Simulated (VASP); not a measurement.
Here is a VASP 6.6.1 calculation.

Contents of INCAR:

```
SYSTEM = CO2
PREC = Accurate
ENCUT = 520
EDIFF = 1E-6
ISMEAR = 0
SIGMA = 0.02
LREAL = .FALSE.
LASPH = .TRUE.
NELM = 100
ALGO = Normal
ISIF = 2
LWAVE = .FALSE.
LCHARG = .FALSE.
GGA = PE
IVDW = 12
NBANDS = 44
```

The input KPOINTS:

```
Automatic mesh
0
G
  4 4 4
  0 0 0
```

Contents of POSCAR:

```
CO2
1.0
    5.7083414369      0.0000000000      0.0000000000
    0.0000000000      5.7083414369      0.0000000000
    0.0000000000      0.0000000000      5.7083414369
C O
4 8
Direct
    0.0000000000      0.0000000000      0.0000000000
    0.5000000000      0.0000000000      0.5000000000
    0.5000000000      0.5000000000      0.0000000000
    0.0000000000      0.5000000000      0.5000000000
    0.1181540830      0.1181540830      0.1181540830
    0.3818459170      0.8818459170      0.6181540830
    0.6181540830      0.3818459170      0.8818459170
    0.8818459170      0.6181540830      0.3818459170
    0.8818459170      0.8818459170      0.8818459170
    0.6181540830      0.1181540830      0.3818459170
    0.3818459170      0.6181540830      0.1181540830
    0.1181540830      0.3818459170      0.6181540830
```

Potentials or basis: VASP PAW PBE potentials, release 64 (C, O).

Command:

```console
$ cat potpaw_PBE.64/C/POTCAR potpaw_PBE.64/O/POTCAR > POTCAR
$ mpirun -np 1 vasp_std > vasp.out
```

(1) Estimate the band gap on the k mesh.

(2) What does it give for the largest force?

(3) Predict the pressure.

(4) Estimate the dispersion energy per atom.

Results:

(1) 6.73 eV.

(2) 0.706 eV/Å.

(3) 1.7 GPa.

(4) -0.066 eV.

The PBE+D3(BJ) single point behind this (12 atoms in its input) needed 63 s (wall time) on one MPI rank of Intel Xeon (Emerald Rapids). The host was shared with other jobs.
